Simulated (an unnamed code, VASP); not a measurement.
# HfN: VASP beside the unnamed code

```xyz
16
Lattice="0.0000 6.1561 0.0000 -5.3314 -3.0781 0.0000 0.0000 0.0000 26.7915" Properties=species:S:1:pos:R:3 pbc="T T T"
Hf   -3.5543    4.1041   16.1412
Hf   -0.9095    5.6384   16.1488
Hf   -3.5479    1.0465   16.1488
Hf   -0.8740    2.5493   16.1488
Hf   -4.4412   -0.5121   18.9783
Hf   -1.7771    1.0260   18.9779
Hf   -4.4445    2.5660   18.9783
Hf   -1.7771    4.1022   18.9783
N    -5.3305   -2.0629   17.3554
N    -2.6755   -0.5084   17.3554
N    -5.3314    1.0260   17.3477
N    -2.6567    2.5713   17.3554
N    -0.8884    2.5654   19.8286
N    -3.5546    1.0260   19.8286
N    -0.8883   -0.5133   19.8286
N    -3.5543   -2.0520   19.8287
```

Alike in both runs: task single point; functional LDA; k mesh 6 × 6 × 1; occupations methfessel-paxton of order 1, width 0.1 eV; no spin polarisation.

```csv
,VASP,unnamed code
version,VASP 6.6.1,unnamed code
potentials or method,"VASP PAW LDA potentials, release 64 (Hf_pv, N)","scalar-relativistic, plane waves, PAW"
plane-wave cutoff (eV),520,420
valence electrons in the cell,120,248
```

The unnamed code gave:

```
gap on the k mesh at the Fermi level (eV) : none
rms of the force components (eV/Å)        : 0.191
```

**Question.** Which values does VASP return?

**Answer.** gap on the k mesh at the Fermi level (eV): none; rms of the force components (eV/Å): 0.201.

The unnamed code warns that its potentials were made for another functional, while VASP's fit it. LDA's correlation is that of Perdew and Zunger in VASP and of Perdew and Wang (1992) in the unnamed code. A gap of «none» marks a metal or a gap that the smearing closes. VASP's potentials hold 120 valence electrons a cell and the unnamed code's 248, so a difference there can come from the potentials and not from the codes.

Neither program's run includes spin-orbit coupling.

Run times:

|  | VASP | unnamed code |
| --- | --- | --- |
| wall time | not given | 3.5 s |
| run on | 1 core | 4 threads |
| processor | virtual AMD Turin | AMD EPYC 7R13 (Zen 3) |
| GPUs | none | 1 NVIDIA H100 GPU |
| launch command | `mpirun -np 1 vasp_std > vasp.out` | not recorded |

Each run was timed once on a shared host, so it is rough. A time includes anything else that the run computed. The unnamed code was a development build. These times show the scale of the cost.
